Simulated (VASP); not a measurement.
A run of VASP 6.6.1:

Contents of INCAR:

```
PREC = Accurate
ENCUT = 520
EDIFF = 1E-6
ISMEAR = -1
SIGMA = 0.15
LREAL = F
LASPH = T
NELM = 120
ALGO = Normal
ISIF = 2
LWAVE = F
LCHARG = T
LELF = T
LVHAR = T
NBANDS = 117
GGA_COMPAT = F
NELMDL = -8
```

KPOINTS

```
regular mesh
0
Gamma
  3 3 1
```

POSCAR

```
W9C8F6
1.0
    5.8006000000      0.0000000000      0.0000000000
   -2.9003000000      5.0234670000      0.0000000000
    0.0000000000      0.0000000000     17.2466500000
W C F
9 8 6
Direct
    0.0000000000      0.0000000000      0.0579822748
   -0.0169826328      0.0188913354      0.2159027985
   -0.0000119541      0.4999933313      0.0579822748
   -0.0157657923      0.5049301608      0.2268150626
    0.5000000000      0.0000000000      0.0579822748
    0.4723287629     -0.0099333787      0.2180829320
    0.5000052854      0.4999933313      0.0579822748
    0.5093261935      0.5257723401      0.2217648065
    0.0479129651      0.8176822899      0.5081044725
    0.3306520141      0.1717339837      0.1349073588
    0.2992690838      0.1675137908      0.2801993431
    0.3318281491      0.6642424445      0.1359626362
    0.3276412113      0.6632471160      0.2842639005
    0.8221116987      0.1464128260      0.1308254067
    0.8127031055      0.1650055629      0.2860033688
    0.8140491062      0.6291670673      0.1312950631
    0.8353614288      0.6996164203      0.2861889120
    0.2578526821      0.9249388918      0.4231952292
    0.2494627617      1.1753038290      0.5392177611
   -0.1854071646      0.9123977524      0.4618172225
   -0.1625045930      0.4654952446      0.4773970597
    0.3285301179      0.7736688626      0.5438795360
   -0.1442506049      0.7502189225      0.6010384625
```

Potentials or basis: VASP PAW LDA potentials, release 64 (W_sv, C, F).

Launch:

```sh
$ cat potpaw_LDA.64/W_sv/POTCAR potpaw_LDA.64/C/POTCAR potpaw_LDA.64/F/POTCAR > POTCAR
$ mpirun -np 1 vasp_std > vasp.out
```

Hardware: 1 thread of Intel Xeon 8259CL (shared host).

How long does it take, and how much memory?

Wall time 20 min on 1 thread of Intel Xeon 8259CL, with other jobs on the host, peak memory 0.58 GiB. Counts: scf iterations 33, k points 5.
